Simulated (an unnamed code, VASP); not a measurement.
## Two plane-wave programs on As3P

```
P As
1.0
     6.14817    0.00000    0.00000
    -3.07409    5.32447    0.00000
     0.00000    0.00000    4.93486
P As
2 6
Direct
  0.33333 0.66667 0.25000
  0.66667 0.33333 0.75000
  0.83300 0.66600 0.25000
  0.16700 0.83300 0.75000
  0.33400 0.16700 0.25000
  0.16700 0.33400 0.75000
  0.83300 0.16700 0.25000
  0.66600 0.83300 0.75000
```

Alike in both runs: task relaxation of cell and atoms; functional PBE; k mesh 3 × 3 × 4; occupations gaussian, width 0.1 eV; no spin polarisation.

```csv
,VASP,unnamed code
version,VASP 6.6.1,unnamed code
potentials or method,"VASP PAW PBE potentials, release 64 (P, As)","scalar-relativistic, plane waves, PAW"
plane-wave cutoff (eV),600,420
valence electrons in the cell,40,100
```

VASP gave:

```
gap on the k mesh at the Fermi level, each at its own relaxed structure (eV)  : none
relaxed volume (Å³/atom)                                                      : 18.14
relaxed length of the cell vector where the two differ most in proportion (Å) : 5.827
```

Which values does the unnamed code return?

gap on the k mesh at the Fermi level, each at its own relaxed structure (eV): none; relaxed volume (Å³/atom): 18.16; relaxed length of the cell vector where the two differ most in proportion (Å): 5.832.

A gap of «none» marks a metal or a gap that the smearing closes. VASP's potentials hold 40 valence electrons a cell and the unnamed code's 100, so a difference there can come from the potentials and not from the codes.

The k mesh is coarse, so the values compare programs but aren't converged.
